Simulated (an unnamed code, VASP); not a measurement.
Ti: VASP beside the unnamed code

POSCAR

```
Ti
1.0
    4.6593821455      0.0000000000      0.0000000000
   -2.3296910727      4.0351433039      0.0000000000
    0.0000000000      0.0000000000      2.8810541875
Ti
3
Direct
    0.0000000000      0.0000000000      0.0000000000
    0.3333333333      0.6666666667      0.5000000000
    0.6666666667      0.3333333333      0.5000000000
```

Contents of INCAR.step1:

```
ALGO = Normal ; EDIFF = 1E-4
ENCUT = 520 ; GGA = PE
ISMEAR = 0 ; LASPH = True
LCHARG = False ; LREAL = False
LWAVE = True ; NBANDS = 25
NELM = 100 ; PREC = Accurate
SIGMA = 0.1
```

INCAR.step2

```
ALGO = Normal ; EDIFF = 1E-6
ENCUT = 520 ; ISIF = 2
ISMEAR = 0 ; ISTART = 1
LASPH = True ; LCHARG = False
LMIXTAU = True ; LREAL = False
LWAVE = False ; METAGGA = R2SCAN
NBANDS = 25 ; NELM = 100
PREC = Accurate ; SIGMA = 0.1
```

KPOINTS

```
k-points
0
Gamma
  12 12 18
```

Input for the unnamed code:

```yaml
crystal:
  lattice:
    - [4.6593821455, 0.0, 0.0]
    - [-2.3296910727, 4.0351433039, 0.0]
    - [0.0, 0.0, 2.8810541875]
  atoms:
    - { symbol: Ti, position: [0.0, 0.0, 0.0] }
    - { symbol: Ti, position: [0.3333333333, 0.6666666667, 0.5] }
    - { symbol: Ti, position: [0.6666666667, 0.3333333333, 0.5] }
basis:
  ecutwfc: 500
kpoints:
  mp_grid: { grid: [12, 12, 18] }
hamiltonian:
  xc: r2scan
scf:
  occupations: { method: gaussian, width: 0.1 }
output:
  forces: true
  stress: true
  eigenvalues: true
  write_density: true
  write_potential: true
  elf: true
  volumetric_format: npy
```

Change from the starting cell: equal strain along all axes, cell held, atoms relaxed: +2.0 %.

Alike in both runs: task single point; functional r2SCAN; k mesh 12 × 12 × 18; occupations gaussian, width 0.1 eV; no spin polarisation.

|  | VASP | unnamed code |
| --- | --- | --- |
| version | VASP 6.6.1 | unnamed code |
| potentials or method | VASP PAW PBE potentials, release 64 (Ti_sv) | scalar-relativistic, plane waves, PAW |
| plane-wave cutoff (eV) | 520 | 500 |
| valence electrons in the cell | 36 | 36 |

```tsv
	VASP	unnamed code	unnamed code less VASP
gap on the k mesh at the Fermi level (eV)	none	none	-
pressure (GPa)	-6.0	-6.3	-0.38
traceless stress, the component that is largest in VASP (GPa)	-0.37	-0.32	+0.046
```

VASP's potentials were made for PBE, not for r2SCAN. A gap of «none» marks a metal or a gap that the smearing closes.

Run times:

|  | VASP | unnamed code |
| --- | --- | --- |
| wall time | not given | 67 s |
| run on | 1 core | 1 thread |
| processor | Intel Xeon Platinum 8488C (Sapphire Rapids) | Intel Xeon at 2.5 GHz (Skylake/Cascade Lake) |
| launch command | `mpirun -np 1 vasp_std > vasp.out` | `dft run input.yaml --threads 1 --pin off --max-ram 2560MiB --backend cpu --events-out ev --progress --plain --runs-dir out` |

Each time is that of a single run on a shared host, so it is rough. A run may also have computed things that aren't shown. The unnamed code was a development build. These times show the scale of the cost.
